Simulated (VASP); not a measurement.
WC, 2 atoms in the cell. The structure is hexagonal, space group P-6m2 (No. 187). The conventional cell has a = 2.877 Å, b = 2.877 Å, c = 2.811 Å, α = 90.00°, β = 90.00°, γ = 120.00°. W (site symmetry -6m2) has 6 C at 2.18 Å and 8 W at 2.81 to 2.88 Å within 2.9 Å. Within 2.9 Å of C (site symmetry -6m2) lie 6 W at 2.18 Å and 8 C at 2.81 to 2.88 Å. 

```yaml
Program: VASP 6.6.1
Task: single point
Functional: revPBE
Dispersion: D4
Potentials_or_basis: VASP PAW PBE potentials, release 64 (W_sv, C)
Cutoff: 600 eV
k_mesh: 10 × 10 × 8
Occupations: gaussian, width 0.05 eV
Spin: no spin polarisation
Dipole_correction: no
Further_INCAR_settings: ALGO = Normal; EDIFF = 1e-06; NBANDS = 16
```

Potentials or basis: VASP PAW PBE potentials, release 64 (W_sv, C).

Launch:

```sh
$ cat potpaw_PBE.64/W_sv/POTCAR potpaw_PBE.64/C/POTCAR > POTCAR
$ mpirun -np 1 vasp_std > vasp.out
```

Hardware: 1 thread of Intel Xeon 8481C (shared host).

Task: Estimate the wall time of this run.

Result: Wall time 33 s on 1 thread of Intel Xeon 8481C, with other jobs on the host, peak memory 0.16 GiB. Counts: scf iterations 13, k points 70.
